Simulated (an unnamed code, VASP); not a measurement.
# MnSe: VASP beside the unnamed code

```xyz
4
Lattice="3.6133 0.0000 0.0000 0.0000 3.6133 0.0000 0.0000 0.0000 6.2464" Properties=species:S:1:pos:R:3 pbc="T T T"
Mn    0.0000    0.0000    0.0000
Mn    1.8066    1.8066    0.0000
Se    1.8066    0.0000    4.6867
Se    0.0000    1.8066    1.5596
```

Alike in both runs: task single point; functional LDA; k mesh 8 × 8 × 5; occupations fermi-dirac, width 0.05 eV; collinear spin.

```csv
,VASP,unnamed code
version,VASP 6.6.1,unnamed code
potentials or method,"VASP PAW LDA potentials, release 64 (Mn_pv, Se)","PAW with the unnamed code's default frozen-core files, scalar-relativistic"
plane-wave cutoff (eV),520,420
valence electrons in the cell,38,62
```

The unnamed code gave:

```
pressure (GPa)                                                : -1.4
traceless stress, the component that is largest in VASP (GPa) : -2.21
rms of the force components (eV/Å)                            : 0.130
net moment per atom (μB)                                      : 0.00
size of the moment on the site where the two differ most (μB) : 2.46
```

Question: Which values does VASP return?

Answer: Pressure (GPa): -3.5; traceless stress, the component that is largest in VASP (GPa): -1.23; rms of the force components (eV/Å): 0.190; net moment per atom (μB): 0.00; size of the moment on the site where the two differ most (μB): 2.24.

LDA's correlation is that of Perdew and Zunger in VASP and of Perdew and Wang (1992) in the unnamed code. Site moments also hang on the region over which each program counts them. Atom by atom the forces differ by 0.060 eV/Å (rms over components). VASP's potentials hold 38 valence electrons a cell and the unnamed code's 62, so a difference there can come from the potentials and not from the codes.

Cost of the runs:

- unnamed code: 14 s of wall time on 2 threads of an Intel Xeon 6975P-C (Granite Rapids), started by `dft run input.yaml --threads 2 --pin off --max-ram 6144MiB --backend cpu --events-out ev --progress --plain --runs-dir out`.

Each time is that of a single run on a shared host, so it is rough. A time includes anything else that the run computed. The unnamed code was a development build.
